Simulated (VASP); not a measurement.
# ScAlN2: single point with PBEsol

Crystal: ScAlN2.

```xyz
8
Lattice="3.3049 0.0000 0.0000 -1.6525 2.8622 0.0000 0.0000 0.0000 10.3483" Properties=species:S:1:pos:R:3 pbc="T T T"
Sc    0.0000    1.9081   -0.1554
Sc    1.6525    0.9541    2.6523
Al    0.0000    1.9081    5.2942
Al    1.6525    0.9541    7.6658
N     0.0000    1.9081    1.9615
N     0.0000    1.9081    7.1925
N     1.6525    0.9541    4.7908
N     1.6525    0.9541    9.5493
```

```yaml
Program: VASP 6.6.1
Task: single point
Functional: PBEsol
Potentials_or_basis: VASP PAW PBE potentials, release 64 (Sc_sv, Al, N)
Cutoff: 600 eV
k_mesh: 9 × 9 × 4
Occupations: gaussian, width 0.02 eV
Spin: no spin polarisation
Dipole_correction: no
Further_INCAR_settings: ALGO = Normal; EDIFF = 1e-06; NBANDS = 34
```

```yaml
Pressure: 0.3 GPa
Largest_force: 0.051 eV/Å
Band_gap_on_the_k_mesh: 3.07 eV
```

Forces in eV/Å, atoms in the order of the input:
```
Sc   0.000  0.000  0.023
Sc   0.000  0.000  0.020
Al   0.000  0.000 -0.008
Al   0.000  0.000 -0.009
N    0.000  0.000 -0.016
N    0.000  0.000  0.002
N    0.000  0.000  0.037
N    0.000  0.000 -0.051
```

Levels at points of the mesh, in eV from the valence-band top:
| k point | band 20 | band 21 | band 22 | band 23 | band 24 | band 25 | band 26 | band 27 | band 28 | band 29 |
| --- | --- | --- | --- | --- | --- | --- | --- | --- | --- | --- |
| (0.00, 0.00, 0.00) | -0.94 | -0.94 | -0.48 | -0.48 | -0.22 | 3.47 | 4.86 | 4.87 | 4.87 | 5.67 |
| (0.00, 0.00, 0.50) | -0.91 | -0.91 | -0.50 | -0.49 | -0.49 | 3.80 | 4.74 | 4.88 | 4.88 | 5.64 |

It took 5.2 min on 1 thread of Intel(R) Xeon(R) Processor (Emerald Rapids), with other jobs on the host, peak memory 0.33 GiB.

Caveat: the PAW data sets were made with another functional, which shifts forces and pressure a little. A k mesh can miss the band edges.
